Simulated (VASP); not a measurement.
Write the native input for VASP 6.6.1 that does the following.

- Task: single point
- Functional: PBE
- Dispersion: D3(BJ)
- Potentials or basis: VASP PAW PBE potentials, release 64 (C, N, O)
- Cutoff: 520 eV
- k mesh: 2 × 2 × 2, shifted
- Occupations: fermi-dirac, width 0.1034 eV
- Spin: no spin polarisation
- Dipole correction: no
- Further INCAR settings: LREAL = Auto; ALGO = Normal; EDIFF = 1e-07; NBANDS = 54

The structure of CN2O lies in POSCAR:

```
CN2O
1.0
    4.5026497556     -4.5026497556      0.0000000000
    4.5026497556      4.5026497556      0.0000000000
    0.0000000000      0.0000000000      6.4030879809
C N O
4 8 4
Direct
    0.4598395639     -0.1856625644      0.5315964750
    0.1415048992      1.0225327862      0.7502358260
    0.4417097949      0.3673353669      0.3974576029
    0.9660750305      0.6603741489      0.5900349974
    0.2896058034     -0.0282272677      0.1791576195
    0.1393402850      0.5258493617     -0.0905619291
    0.8113585773      0.4389531958      0.1791682394
    0.6371497131      1.3578662192      0.8446077918
    0.3018077296      0.6022617008     -0.0618367265
    0.1117099991      0.0066032229      0.1376788828
    0.6424146130      1.1793933102      0.8382695999
    0.8786099774      0.3345656628      0.2974438280
    0.5297224145     -0.2465773623      0.6788487075
    0.0997195039      1.1877259592      0.7098774862
    0.3065734789      0.4739240482      0.3486992537
    0.9910576532      0.7494057240      0.4354461485
```

This cell differs from its parent crystal: dynamics (nvt langevin) at 1200 K, volume x 1.06, from the last frame before.

One way to write it, as run:

INCAR

```
SYSTEM = CN2O
PREC = Accurate ; ENCUT = 520
EDIFF = 1E-7 ; ISMEAR = -1
SIGMA = 0.1034 ; LREAL = Auto
LASPH = .True. ; NELM = 60
ALGO = Normal ; ISIF = 2
LWAVE = .False. ; LCHARG = .False.
GGA = PE ; IVDW = 12
NBANDS = 54
```

KPOINTS

```
Automatic mesh
0
Gamma
  2 2 2
  0.5 0.5 0.5
```

Potentials or basis: VASP PAW PBE potentials, release 64 (C, N, O).

Launch:

```sh
$ cat potpaw_PBE.64/C/POTCAR potpaw_PBE.64/N/POTCAR potpaw_PBE.64/O/POTCAR > POTCAR
$ mpirun -np 1 vasp_std > vasp.out
```

It gave:

The pressure is 3.3 GPa and the largest force is 8.181 eV/Å. The band gap on the k mesh is 4.70 eV. The dispersion energy per atom is -0.088 eV.

Caveat: the standard files for N, O and F lose accuracy on very short bonds; the stress differs along the axes, from -1 to 9 GPa; the atoms stand as in a frame of molecular dynamics; a shifted mesh leaves out Γ, where band edges can lie; forces of over 1 eV/Å act on the atoms, so gaps and moduli don't describe the material at rest.

Wall time 87 s on 1 thread of Intel(R) Xeon(R) Platinum 8124M CPU @ 3.00GHz (Skylake/Cascade Lake), with other jobs on the host, peak memory 0.33 GiB.
